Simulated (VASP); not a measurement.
A run of VASP 6.6.1:

INCAR

```
ALGO = Normal ; EDIFF = 1E-7
EDIFFG = -0.001 ; ENCUT = 600
GGA_COMPAT = False ; IBRION = 2
ISIF = 3 ; ISMEAR = 0
LASPH = True ; LCHARG = False
LREAL = False ; LWAVE = False
NELM = 120 ; NELMIN = 4
NSW = 80 ; PREC = Accurate
PSTRESS = 20.0 ; SIGMA = 0.01
```

Contents of KPOINTS:

```
k-points
0
Gamma
  10 10 10
```

File POSCAR:

```
MgO
1.0
    0.0000000000      2.0795508132      2.0795508132
    2.0795508132      0.0000000000      2.0795508132
    2.0795508132      2.0795508132      0.0000000000
Mg O
1 1
Direct
    0.0000000000      0.0000000000      0.0000000000
    0.5000000000      0.5000000000      0.5000000000
```

Potentials or basis: VASP PAW LDA potentials, release 64 (Mg, O).

Command:

```sh
$ cat potpaw_LDA.64/Mg/POTCAR potpaw_LDA.64/O/POTCAR > POTCAR
$ mpirun -np 1 vasp_std > vasp.out
```

Hardware: 1 thread of Intel Xeon 8481C (shared host).

Problem. Estimate the wall time of this run.

Solution. It took 14 s on 1 thread of Intel Xeon 8481C (shared host), peak memory 0.14 GiB. Counts: scf iterations 24, k points 47, ion steps 3.
